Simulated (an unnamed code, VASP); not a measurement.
## Two plane-wave programs on Be2Pd

```
Be Pd
1.0
     4.59235    0.00000    0.00000
     0.00000    4.59235    0.00000
     0.00000    0.00000    4.05102
Be Pd
4 2
Direct
  0.33701 0.33701 0.00000
  0.16299 0.83701 0.50000
  0.66299 0.66299 0.00000
  0.83701 0.16299 0.50000
  0.00000 0.00000 0.00000
  0.50000 0.50000 0.50000
```

Alike in both runs: functional PBE; k mesh 8 × 8 × 12; occupations gaussian, width 0.1 eV; no spin polarisation.

The unnamed code relaxed the structure, and its values are those at the end. VASP's run is a single point on that final structure, the one shown.

|  | VASP | unnamed code |
| --- | --- | --- |
| version | VASP 6.6.1 | unnamed code |
| potentials or method | VASP PAW PBE potentials, release 64 (Be, Pd) | scalar-relativistic, plane waves, PAW |
| plane-wave cutoff (eV) | 520 | 420 |
| valence electrons in the cell | 28 | 44 |

The unnamed code gave:

* gap on the k mesh at the Fermi level (eV): none
* pressure (GPa): 0.0

**Question.** Which values does VASP return?

**Answer.** gap on the k mesh at the Fermi level (eV): none; pressure (GPa): 0.1.

A gap of «none» marks a metal or a gap that the smearing closes. The functional is the same, so the differences come from potentials, cutoffs and numerics. VASP's potentials hold 28 valence electrons a cell and the unnamed code's 44, so a difference there can come from the potentials and not from the codes.

Run times:

|  | unnamed code | VASP |
| --- | --- | --- |
| wall time | 87 s | not given |
| run on | 1 thread | 1 core |
| processor | Intel Xeon 6975P-C (Granite Rapids) | AMD EPYC 7R43 (Zen 3) |
| launch command | `dft run input.yaml --threads 1 --pin off --max-ram 2560MiB --backend cpu --events-out ev --progress --plain --runs-dir out` | `mpirun -np 1 vasp_std > vasp.out` |

Each run was timed once on a shared host, so it is rough. The unnamed code's time covers its whole relaxation, of 13 steps. The unnamed code was a development build. These times show the scale of the cost.
